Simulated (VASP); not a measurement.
# Sn (Fd-3m) in VASP: relaxation of volume and atoms at fixed shape with PBE

Aim: the relaxation of volume and atoms at fixed shape of Sn with PBE.

Everything below comes from runs of VASP 6.6.1. Logs are shortened: lines on timing, memory, paths and dates and some standing lists are left out, and cuts for length are marked.

## 1. The cell of the first run

The structure is cubic, space group Fd-3m (No. 227). Conventional cell: a = 6.467 Å, b = 6.467 Å, c = 6.467 Å, α = 90.00°, β = 90.00°, γ = 90.00°. Within 3.7 Å of Sn (site symmetry -43m) lie 4 Sn at 2.80 Å.

This isn't the form of Sn at room conditions, which is tetragonal (white tin).

## 2. Relaxation of volume and atoms at fixed shape, PBE

Contents of INCAR:

```
SYSTEM = Sn
  PREC = Accurate
  ENCUT = 500
  EDIFF = 1E-7
  ISMEAR = -1
  SIGMA = 0.02
  LREAL = .FALSE.
  LASPH = .TRUE.
  NELM = 120
  ALGO = Normal
  ISIF = 8
  LWAVE = .FALSE.
  LCHARG = .FALSE.
  GGA = PE
  IBRION = 2
  NSW = 50
  EDIFFG = -0.02
  GGA_COMPAT = .FALSE.
  NELMIN = 4
```

Contents of KPOINTS:

```
regular mesh
0
G
  7 7 7
  0 0 0
```

Contents of POSCAR:

```
Sn
1.0
    0.0000000000      3.2333428000      3.2333428000
    3.2333428000      0.0000000000      3.2333428000
    3.2333428000      3.2333428000      0.0000000000
Sn
2
Direct
    0.0000000000      0.0000000000      0.0000000000
    0.2500000000      0.2500000000      0.2500000000
```

Potentials or basis: VASP PAW PBE potentials, release 64 (Sn_d).

Launch:

```
cat potpaw_PBE.64/Sn_d/POTCAR > POTCAR
mpirun -np 1 vasp_std > vasp.out
```

OUTCAR:

```text
SYSTEM = Sn
   PREC = Accurate
   ENCUT = 500
   EDIFF = 1E-7
   ISMEAR = -1
   LREAL = .FALSE.
   LASPH = .TRUE.
   NELM = 120
   ISIF = 8
   GGA = PE
   IBRION = 2
   NSW = 50
   EDIFFG = -0.02
   NELMIN = 4

 ion  position               nearest neighbor table
   1  0.000  0.000  0.000-   2 2.80   2 2.80   2 2.80   2 2.80
   2  0.250  0.250  0.250-   1 2.80   1 2.80   1 2.80   1 2.80

  LATTYP: Found a face centered cubic cell.
 ALAT       =     6.4666856000

  Lattice vectors:

 A1 = (   0.0000000000,   3.2333428000,   3.2333428000)
 A2 = (   3.2333428000,   0.0000000000,   3.2333428000)
 A3 = (   3.2333428000,   3.2333428000,   0.0000000000)

Analysis of symmetry for initial positions (statically):
=====================================================================
 Subroutine PRICEL returns:
 Original cell was already a primitive cell.

 Routine SETGRP: Setting up the symmetry group for a
 face centered cubic supercell.

 Subroutine GETGRP returns: Found 48 space group operations
 (whereof 24 operations were pure point group operations)
 out of a pool of 48 trial point group operations.

The static configuration has the point symmetry T_d .
 The point group associated with its full space group is O_h .

Analysis of symmetry for dynamics (positions and initial velocities):
=====================================================================
 Subroutine PRICEL returns:
 Original cell was already a primitive cell.

 Routine SETGRP: Setting up the symmetry group for a
 face centered cubic supercell.

 Subroutine GETGRP returns: Found 48 space group operations
 (whereof 24 operations were pure point group operations)
 out of a pool of 48 trial point group operations.

The dynamic configuration has the point symmetry T_d .
 The point group associated with its full space group is O_h .

 Subroutine INISYM returns: Found 48 space group operations
 (whereof 24 operations are pure point group operations),
 and found     1 'primitive' translations

----------------------------------------------------------------------------------------

                                     Primitive cell

  volume of cell :      67.6060

  direct lattice vectors                    reciprocal lattice vectors
     0.000000000  3.233342800  3.233342800    -0.154638723  0.154638723  0.154638723
     3.233342800  0.000000000  3.233342800     0.154638723 -0.154638723  0.154638723
     3.233342800  3.233342800  0.000000000     0.154638723  0.154638723 -0.154638723

  length of vectors
     4.572637240  4.572637240  4.572637240     0.267842124  0.267842124  0.267842124

  position of ions in fractional coordinates (direct lattice)
     0.000000000  0.000000000  0.000000000
[... 59 lines left out ...]
   dimension x,y,z NGXF=    72 NGYF=   72 NGZF=   72
   ions per type =               2
   NGX,Y,Z   is equivalent  to a cutoff of  13.09, 13.09, 13.09 a.u.
   NGXF,Y,Z  is equivalent  to a cutoff of  26.18, 26.18, 26.18 a.u.
 SYSTEM =  Sn
   PREC   = accura    normal or accurate (medium, high low for compatibility)
   ISTART =      0    job   : 0-new  1-cont  2-samecut
   ICHARG =      2    charge: 1-file 2-atom 10-const
   ISPIN  =      1    spin polarized calculation?
   LNONCOLLINEAR =      F non collinear calculations
   LSORBIT =      F    spin-orbit coupling
   LASPH  =      T    aspherical Exc in radial PAW
   ENCUT  =  500.0 eV  36.75 Ry    6.06 a.u.   8.34  8.34  8.34*2*pi/ulx,y,z
   NELM   =    120;   NELMIN=  4; NELMDL= -5     # of ELM steps
   EDIFF  = 0.1E-06   stopping-criterion for ELM
   LREAL  =      F    real-space projection
   EDIFFG = -.2E-01   stopping-criterion for IOM
   NSW    =     50    number of steps for IOM
   IBRION =      2    ionic relax: 0-MD 1-quasi-New 2-CG
   NFREE  =      1    steps in history (QN), initial steepest desc. (CG)
   ISIF   =      8    stress and relaxation
   ISYM   =      2    0-nonsym 1-usesym 2-fastsym
   POTIM  = 0.5000    time-step for ionic-motion
   TEBEG  =    0.0;   TEEND  =   0.0 temperature during run
   PSTRESS=    0.0 pullay stress
   NELECT =      28.0000    total number of electrons
   NUPDOWN=      -1.0000    fix difference up-down
   EMIN   =  10.00;   EMAX   =-10.00  energy-range for DOS
   EFERMI =   0.00;   METHOD = LEGACY
   ISMEAR =    -1;   SIGMA  =   0.02  broadening in eV -4-tet -1-fermi 0-gaus
   EFERMI_NEDOS =   21; number of points for ismear=-14 and -15
   IALGO  =     38    algorithm
   IMIX   =      4    mixing-type and parameters
     AMIX     =   0.40;   BMIX     =  1.00
     AMIX_MAG =   1.60;   BMIX_MAG =  1.00
  volume/ion in A,a.u.               =      33.80       228.11
  Fermi-wavevector in a.u.,A,eV,Ry     =   1.220298  2.306028 20.260793  1.489126
  Thomas-Fermi vector in A             =   2.355520
   LORBIT       =      0    0 simple, 1 ext, 2 COOP (PROOUT), +10 PAW based schemes
   GGA     = PE    functional components
   LHFCALC =     F    Hartree Fock is set to
   AEXX    =    0.0000 exact exchange contribution
   IVDW    =     0    specifies the selected vdW correction
   LEPSILON=     F    determine dielectric tensor
   LRPA    =     F    only Hartree local field effects (RPA)
 conjugate gradient relaxation of ions
 non-spin polarized calculation
  energy-cutoff  :      500.00
  volume of cell :       67.61
 maximum number of plane-waves:      1759
 NGX is ok and might be reduce to    36

--------------------------------------- Ionic step        1  -------------------------------------------

 number of electron      28.0000008 magnetization

 Free energy of the ion-electron system (eV)
  ---------------------------------------------------
  ext. energy  EPLUGINS =         0.00000000
  ---------------------------------------------------
  free energy    TOTEN  =        -7.61015457 eV

  energy without entropy =       -7.60958661  energy(sigma->0) =       -7.60987059

 E-fermi :   5.7809     XC(G=0):  -8.9194

 val. band max:        5.4867043855   @ k =   0.1429   0.0000   0.0000
 cond. band min:       5.8045270159   @ k =   0.4286   0.0000   0.0000
 fundamental gap:      0.3178226304
 Fermi energy:         5.7808923647

 k-point     1 :       0.0000    0.0000    0.0000
  band No.  band energies     occupation
      1     -15.9466      2.00000
      2     -15.9466      2.00000
      3     -15.9466      2.00000
      4     -15.8856      2.00000
      5     -15.8856      2.00000
      6     -15.5678      2.00000
[... 480 lines left out ...]
--------------------------------------- Ionic step        3  -------------------------------------------

 number of electron      28.0000007 magnetization

 Free energy of the ion-electron system (eV)
  ---------------------------------------------------
  ext. energy  EPLUGINS =         0.00000000
  ---------------------------------------------------
  free energy    TOTEN  =        -7.67509705 eV

  energy without entropy =       -7.67446521  energy(sigma->0) =       -7.67478113

 E-fermi :   4.7575     XC(G=0):  -8.5498

 val. band max:        4.6617967399   @ k =   0.1429   0.0000   0.0000
 cond. band min:       4.7777451137   @ k =   0.4286   0.0000   0.0000
 fundamental gap:      0.1159483738
 Fermi energy:         4.7575140807

 k-point     1 :       0.0000    0.0000    0.0000
  band No.  band energies     occupation
      1     -16.6638      2.00000
      2     -16.6638      2.00000
      3     -16.6638      2.00000
      4     -16.6140      2.00000
      5     -16.6140      2.00000
      6     -16.3609      2.00000
[... 438 lines left out ...]
  FREE ENERGIE OF THE ION-ELECTRON SYSTEM (eV)
  ---------------------------------------------------
  free  energy   TOTEN  =        -7.6750970493 eV

  energy  without entropy=       -7.6744652069  energy(sigma->0) =       -7.67478113

 reached required accuracy - stopping structural energy minimisation
```

CONTCAR:

```text
Sn
   1.00000000000000
     0.0000000000000000    3.3262939958609161    3.3262939958609161
     3.3262939958609161    0.0000000000000000    3.3262939958609161
     3.3262939958609161    3.3262939958609161    0.0000000000000000
  Sn
     2
Direct
     0.0000000000000000    0.0000000000000000    0.0000000000000000
     0.2500000000000000    0.2500000000000000    0.2500000000000000

  0.00000000E+00  0.00000000E+00  0.00000000E+00
  0.00000000E+00  0.00000000E+00  0.00000000E+00
```

It took 62 s on 1 thread of Intel Xeon 8481C, shared host; peak memory 0.21 GiB.

What came out:

- Free energy: -7.6751 eV
- Relaxed volume: 36.80 Å³/atom
- Relaxed cell: a = 4.704 Å, b = 4.704 Å, c = 4.704 Å, α = 60.00°, β = 60.00°, γ = 60.00°
- Space group after relaxing (to 0.1 Å): Fd-3m (No. 227)
- Energy gained by relaxing: 32.5 meV/atom
- Ionic steps: 3
- Pressure after relaxing: 0.0 GPa
- Band gap on the k mesh: zero (bands 14 and 15 overlap by 0.20 eV)

The path:
```tsv
step	energy change (eV)	largest force (eV/Å)	pressure (GPa)	volume (Å³)
1	0.0000	0.0000	3.77	67.61
2	-0.0589	0.0000	-0.90	75.69
3	-0.0649	0.0000	0.01	73.61
```

Final structure:
```cif
data_structure
_symmetry_space_group_name_H-M 'P 1'
_symmetry_Int_Tables_number 1
_cell_length_a 4.7041
_cell_length_b 4.7041
_cell_length_c 4.7041
_cell_angle_alpha 60.000
_cell_angle_beta 60.000
_cell_angle_gamma 60.000
_cell_volume 73.61
loop_
_atom_site_label
_atom_site_type_symbol
_atom_site_fract_x
_atom_site_fract_y
_atom_site_fract_z
_atom_site_occupancy
Sn1 Sn 0.00000 0.00000 0.00000 1
Sn2 Sn 0.25000 0.25000 0.25000 1
```

Caveat: spin-orbit coupling is left out, which moves the levels of the heavy elements.

The gap in the log of VASP goes by the Fermi energy; the results here count the filled bands.